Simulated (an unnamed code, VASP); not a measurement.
**Two plane-wave programs on NaCaI3**

```
Na Ca I
1.0
     6.08284    0.00000    0.00000
     0.00000    6.08284    0.00000
     0.00000    0.00000    6.08284
Na Ca I
1 1 3
Cartesian
  0.0000 0.0000 0.0000
  3.0414 3.0414 3.0414
  3.0414 3.0414 0.0000
  3.0414 0.0000 3.0414
  0.0000 3.0414 3.0414
```

Alike in both runs: task single point; functional PBE; k mesh 4 × 4 × 4; no spin polarisation.

```csv
,VASP,unnamed code
version,VASP 6.6.1,unnamed code
potentials or method,"VASP PAW PBE potentials, release 64 (Na_pv, Ca_sv, I)","plane waves, PAW"
plane-wave cutoff (eV),520,420
occupations,"gaussian, width 0.01 eV",fixed
valence electrons in the cell,38,70
```

```csv
,VASP,unnamed code,unnamed code less VASP
gap on the k mesh at the Fermi level (eV),2.39,2.40,+0.002
pressure (GPa),0.6,0.5,-0.04
```

VASP's potentials hold 38 valence electrons a cell and the unnamed code's 70, so a difference there can come from the potentials and not from the codes.

Neither program's run includes spin-orbit coupling.

Cost of the runs:

|  | VASP | unnamed code |
| --- | --- | --- |
| wall time | not given | 2.5 s |
| run on | 1 core | 2 threads |
| processor | Intel Xeon 6975P-C (Granite Rapids) | Arm Neoverse V2 |
| launch command | `mpirun -np 1 vasp_std > vasp.out` | `dft run input.yaml --threads 2 --pin off --max-ram 3686MiB --backend cpu --events-out ev --progress --plain --runs-dir out` |

Each run was timed once on a shared host, so it is rough. A time includes anything else that the run computed. The unnamed code was a development build.
